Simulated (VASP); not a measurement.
# H2CO in VASP: a series of runs

The runs below take H2CO through single point, with PBE.

All numbers are computed with VASP 6.6.1; they aren't measurements. Logs are shortened: lines on timing, memory, paths and dates and some standing lists are left out, and cuts for length are marked.

### 1 The cell of the first run

The cell holds a disordered packing, 32 atoms: a = 7.873 Å, b = 7.873 Å, c = 7.873 Å, α = 90.00°, β = 90.00°, γ = 90.00°.

### 2 Single point, PBE

The input, INCAR:

```
SYSTEM = H2CO
PREC = Accurate
ENCUT = 520
EDIFF = 1E-6
ISMEAR = -1
SIGMA = 0.02
LREAL = Auto
LASPH = .TRUE.
NELM = 80
ALGO = Normal
ISIF = 2
LWAVE = .FALSE.
LCHARG = .FALSE.
GGA = PE
NBANDS = 70
```

The input, KPOINTS:

```
regular mesh
0
G
  1 1 1
  0 0 0
```

The input, POSCAR:

```
H2CO
1.0
    7.8729940000      0.0000000000      0.0000000000
    0.0000000000      7.8729940000      0.0000000000
    0.0000000000      0.0000000000      7.8729940000
O C H
8 8 16
Direct
    1.0790397716      0.6315414708      0.9750716600
    0.4878202064      0.2499043805     -0.0604217015
    0.6891319825     -0.0313131616      0.3276703040
    1.0221879527      0.5991707200      0.5462934452
    0.5388382915      0.7463844045      0.9161240318
    0.9929874035      1.0855675137      0.8289839223
    0.4931597695      0.5057258429      0.4509358438
    0.2122406336      1.0038213610      0.3543223145
    0.9297999310      0.6058540173      0.9441045979
    0.3589444006      0.3273490227     -0.0950273869
    0.7674469325      0.0270447553      0.2084859507
    1.0372121670      0.5304826465      0.4088859250
    0.4901048036      0.8119924727      0.7846862448
    0.9852543811      1.0272337040      0.6859367341
    0.5481056905      0.4977635545      0.3072601318
    0.2826500318      0.9432454676      0.2311830828
    0.8803105178      0.6010385096      0.8118653686
    0.8344340588      0.5900199288      1.0484049637
    0.3568113978      0.4680791064     -0.1137617004
    0.2325546144      0.2626164382     -0.1058724679
    0.8869542155      0.1015942890      0.2274340009
    0.7249706965      0.0096219658      0.0743477795
    1.0352840475      0.6029619881      0.2866938542
    1.0564061617      0.3901840230      0.3979461669
    0.4618243988      0.9506769545      0.7791279252
    0.4737295304      0.7373456347      0.6649067730
    0.9411800009      1.1046090719      0.5754154827
    1.0209962440      0.8932575382      0.6562563319
    0.5725729916      0.6133154181      0.2291149154
    0.5776405442      0.3737106126      0.2454722381
    0.3498276855      0.8182946003      0.2343636017
    0.2830050453      1.0094652483      0.1053025665
```

Potentials or basis: VASP PAW PBE potentials, release 64 (O, C, H).

Started as:

```sh
cat potpaw_PBE.64/O/POTCAR potpaw_PBE.64/C/POTCAR potpaw_PBE.64/H/POTCAR > POTCAR
mpirun -np 1 vasp_gam > vasp.out
```

OUTCAR:

```text
SYSTEM = H2CO
   PREC = Accurate
   ENCUT = 520
   EDIFF = 1E-6
   ISMEAR = -1
   LREAL = Auto
   LASPH = .TRUE.
   NELM = 80
   ISIF = 2
   GGA = PE

 ion  position               nearest neighbor table
   1  0.079  0.632  0.975-   9 1.22
   2  0.488  0.250  0.940-  10 1.21
   3  0.689  0.969  0.328-  11 1.21
   4  0.022  0.599  0.546-  12 1.22
   5  0.539  0.746  0.916-  13 1.22
   6  0.993  0.086  0.829-  14 1.22
   7  0.493  0.506  0.451-  15 1.21
   8  0.212  0.004  0.354-  16 1.21
   9  0.930  0.606  0.944-  17 1.11  18 1.12   1 1.22
  10  0.359  0.327  0.905-  19 1.12  20 1.12   2 1.21
  11  0.767  0.027  0.208-  22 1.12  21 1.12   3 1.21
  12  0.037  0.530  0.409-  24 1.12  23 1.12   4 1.22
  13  0.490  0.812  0.785-  25 1.12  26 1.12   5 1.22
  14  0.985  0.027  0.686-  28 1.12  27 1.12   6 1.22
  15  0.548  0.498  0.307-  29 1.12  30 1.12   7 1.21
  16  0.283  0.943  0.231-  31 1.12  32 1.12   8 1.21
  17  0.880  0.601  0.812-   9 1.11
  18  0.834  0.590  0.048-   9 1.12
  19  0.357  0.468  0.886-  10 1.12
  20  0.233  0.263  0.894-  10 1.12
  21  0.887  0.102  0.227-  11 1.12
  22  0.725  0.010  0.074-  11 1.12
[... 8 lines left out ...]
  31  0.350  0.818  0.234-  16 1.12
  32  0.283  0.009  0.105-  16 1.12

  LATTYP: Found a simple cubic cell.
 ALAT       =     7.8729940000

  Lattice vectors:

 A1 = (   7.8729940000,   0.0000000000,   0.0000000000)
 A2 = (   0.0000000000,   7.8729940000,   0.0000000000)
 A3 = (   0.0000000000,   0.0000000000,   7.8729940000)

Analysis of symmetry for initial positions (statically):
=====================================================================
 Subroutine PRICEL returns:
 Original cell was already a primitive cell.

 Routine SETGRP: Setting up the symmetry group for a
 simple cubic supercell.

 Subroutine GETGRP returns: Found  1 space group operations
 (whereof  1 operations were pure point group operations)
 out of a pool of 48 trial point group operations.

The static configuration has the point symmetry C_1 .

Analysis of symmetry for dynamics (positions and initial velocities):
=====================================================================
 Subroutine PRICEL returns:
 Original cell was already a primitive cell.

 Routine SETGRP: Setting up the symmetry group for a
 simple cubic supercell.

[... 140 lines left out ...]
   EDIFF  = 0.1E-05   stopping-criterion for ELM
   LREAL  =      T    real-space projection
   EDIFFG = 0.1E-04   stopping-criterion for IOM
   NSW    =      0    number of steps for IOM
   IBRION =     -1    ionic relax: 0-MD 1-quasi-New 2-CG
   NFREE  =      0    steps in history (QN), initial steepest desc. (CG)
   ISIF   =      2    stress and relaxation
   ISYM   =      2    0-nonsym 1-usesym 2-fastsym
   POTIM  = 0.5000    time-step for ionic-motion
   TEBEG  =    0.0;   TEEND  =   0.0 temperature during run
   PSTRESS=    0.0 pullay stress
   NELECT =      96.0000    total number of electrons
   NUPDOWN=      -1.0000    fix difference up-down
   EMIN   =  10.00;   EMAX   =-10.00  energy-range for DOS
   EFERMI =   0.00;   METHOD = LEGACY
   ISMEAR =    -1;   SIGMA  =   0.02  broadening in eV -4-tet -1-fermi 0-gaus
   EFERMI_NEDOS =   21; number of points for ismear=-14 and -15
   IALGO  =     38    algorithm
   IMIX   =      4    mixing-type and parameters
     AMIX     =   0.40;   BMIX     =  1.00
     AMIX_MAG =   1.60;   BMIX_MAG =  1.00
  volume/ion in A,a.u.               =      15.25       102.91
  Fermi-wavevector in a.u.,A,eV,Ry     =   0.952121  1.799247 12.334140  0.906534
  Thomas-Fermi vector in A             =   2.080654
   LORBIT       =      0    0 simple, 1 ext, 2 COOP (PROOUT), +10 PAW based schemes
   GGA     = PE    functional components
   LHFCALC =     F    Hartree Fock is set to
   AEXX    =    0.0000 exact exchange contribution
   IVDW    =     0    specifies the selected vdW correction
   LEPSILON=     F    determine dielectric tensor
   LRPA    =     F    only Hartree local field effects (RPA)
 non-spin polarized calculation
  energy-cutoff  :      520.00
  volume of cell :      488.00
 maximum number of plane-waves:      6603
 NGX is ok and might be reduce to    60

 number of electron      96.0000000 magnetization

 Free energy of the ion-electron system (eV)
  ---------------------------------------------------
  ext. energy  EPLUGINS =         0.00000000
  ---------------------------------------------------
  free energy    TOTEN  =      -178.25946124 eV

  energy without entropy =     -178.25946124  energy(sigma->0) =     -178.25946124

 E-fermi :  -2.6096     XC(G=0):  -6.0932

 val. band max:       -3.1045462411   @ k =   0.0000   0.0000   0.0000
 cond. band min:      -0.2238556614   @ k =   0.0000   0.0000   0.0000
 fundamental gap:      2.8806905798
 Fermi energy:        -2.6096035629

 k-point     1 :       0.0000    0.0000    0.0000
  band No.  band energies     occupation
      1     -23.9526      2.00000
      2     -23.9150      2.00000
      3     -23.9042      2.00000
      4     -23.8198      2.00000
      5     -23.7730      2.00000
      6     -23.7333      2.00000
[... 52 lines left out ...]
     59       3.6381      0.00000
     60       3.6709      0.00000
 [bands above 60 left out]

------------------------ aborting loop because EDIFF is reached ----------------------------------------

  FORCE on cell =-STRESS in cart. coord.  units (eV):
  Direction    XX          YY          ZZ          XY          YZ          ZX
  --------------------------------------------------------------------------------------
  -------------------------------------------------------------------------------------
  Total        0.3336355     -0.3769435      0.3568096     -0.1329155     -0.0190532     -0.5120568
  in kB        1.0953755     -1.2375624      1.1714596     -0.4363815     -0.0625544     -1.6811598
  external PRESSURE =       0.3430909 kB  Pullay stress =       0.0000000 kB

 VOLUME and BASIS-vectors are now :
 -----------------------------------------------------------------------------
  energy-cutoff  :      520.00
  volume of cell :      488.00
      direct lattice vectors                 reciprocal lattice vectors
     7.872994000  0.000000000  0.000000000     0.127016482  0.000000000  0.000000000
     0.000000000  7.872994000  0.000000000     0.000000000  0.127016482  0.000000000
     0.000000000  0.000000000  7.872994000     0.000000000  0.000000000  0.127016482

 POSITION                                       TOTAL-FORCE (eV/Angst)
 -----------------------------------------------------------------------------------
      0.62228      4.97212      7.67673         0.235376     -0.019661      0.019386
      3.84061      1.96750      7.39729         0.422714     -0.265909      0.103951
      5.42553      7.62647      2.57975        -0.244579     -0.184824      0.400936
      0.17469      4.71727      4.30097        -0.024044      0.134595      0.174602
      4.24227      5.87628      7.21264         0.115259     -0.183439      0.300557
      7.81778      0.67367      6.52659         0.037023      0.102281      0.222569
[... 24 lines left out ...]
      2.75419      6.44243      1.84514        -0.087633      0.144836      0.080583
      2.22810      0.07452      0.82905         0.028694     -0.097876      0.155476
 -----------------------------------------------------------------------------------
    total drift:                               -0.011140     -0.041766      0.007086

  FREE ENERGIE OF THE ION-ELECTRON SYSTEM (eV)
  ---------------------------------------------------
  free  energy   TOTEN  =      -178.2594612400 eV

  energy  without entropy=     -178.2594612399  energy(sigma->0) =     -178.25946124
```

OSZICAR:

```text
N       E                     dE             d eps       ncg     rms          rms(c)
DAV:   1     0.764668161952E+03    0.76467E+03   -0.48784E+04   140   0.122E+03
DAV:   2    -0.955397519495E+02   -0.86021E+03   -0.81933E+03   178   0.287E+02
DAV:   3    -0.189823619253E+03   -0.94284E+02   -0.93181E+02   168   0.101E+02
DAV:   4    -0.191981675639E+03   -0.21581E+01   -0.21494E+01   168   0.170E+01
DAV:   5    -0.192040524811E+03   -0.58849E-01   -0.58824E-01   176   0.252E+00    0.244E+01
DAV:   6    -0.180759936525E+03    0.11281E+02   -0.25925E+01   160   0.199E+01    0.127E+01
DAV:   7    -0.178750959832E+03    0.20090E+01   -0.25991E+00   168   0.694E+00    0.631E+00
DAV:   8    -0.178285634250E+03    0.46533E+00   -0.17709E+00   176   0.415E+00    0.177E+00
DAV:   9    -0.178262007558E+03    0.23627E-01   -0.18702E-01   168   0.162E+00    0.645E-01
DAV:  10    -0.178258008624E+03    0.39989E-02   -0.23470E-02   168   0.723E-01    0.210E-01
DAV:  11    -0.178259763007E+03   -0.17544E-02   -0.85089E-03   152   0.378E-01    0.112E-01
DAV:  12    -0.178259559803E+03    0.20320E-03   -0.87360E-04   168   0.136E-01    0.606E-02
DAV:  13    -0.178259498812E+03    0.60991E-04   -0.16495E-04   176   0.491E-02    0.276E-02
DAV:  14    -0.178259468348E+03    0.30463E-04   -0.88763E-05   152   0.475E-02    0.125E-02
DAV:  15    -0.178259466086E+03    0.22625E-05   -0.21508E-05   176   0.214E-02    0.125E-02
DAV:  16    -0.178259461503E+03    0.45825E-05   -0.93406E-06   176   0.166E-02    0.337E-03
DAV:  17    -0.178259461240E+03    0.26354E-06   -0.31179E-06   152   0.748E-03
   1 F= -.17825946E+03 E0= -.17825946E+03  d E =-.203225E-10
```

Wall time 70 s (1 thread of Intel Xeon Platinum 8488C (Sapphire Rapids), shared host); peak memory 0.45 GiB.

Results:

| Item | Value |
| --- | --- |
| Free energy | -178.2595 eV |
| Pressure | 0.0 GPa |
| Largest force | 0.831 eV/Å |
| Band gap on the k mesh | 2.88 eV |

Forces on the atoms (eV/Å):
```
O    0.235 -0.020  0.019
O    0.423 -0.266  0.104
O   -0.245 -0.185  0.401
O   -0.024  0.135  0.175
O    0.115 -0.183  0.301
O    0.037  0.102  0.223
O   -0.199  0.036  0.430
O   -0.155  0.132  0.319
C   -0.283  0.107 -0.015
C   -0.712  0.422 -0.069
C    0.237  0.207 -0.536
C    0.051 -0.150 -0.251
C   -0.108  0.156 -0.427
C   -0.042 -0.208 -0.362
C    0.241 -0.059 -0.449
C    0.201 -0.152 -0.556
H    0.046 -0.073  0.058
H    0.014 -0.060 -0.053
H    0.128 -0.162 -0.020
H    0.189  0.021 -0.047
H   -0.026 -0.044 -0.005
H    0.036  0.012  0.132
H   -0.017 -0.010  0.101
H   -0.003  0.011  0.007
H   -0.005 -0.017 -0.022
H   -0.010  0.062  0.149
H    0.025 -0.007  0.105
H   -0.033  0.118  0.025
H   -0.035  0.021  0.014
H   -0.023  0.008  0.016
H   -0.088  0.145  0.081
H    0.029 -0.098  0.155
```

Levels at points of the mesh, in eV from the valence-band top:
| k point | band 46 | band 47 | band 48 | band 49 | band 50 | band 51 |
| --- | --- | --- | --- | --- | --- | --- |
| (0.00, 0.00, 0.00) | -0.15 | -0.05 | 0.00 | 2.88 | 3.11 | 3.24 |

Caveat: the k points lie up to 0.80 Å⁻¹ apart.

(Part 1 of 2 ends here.)
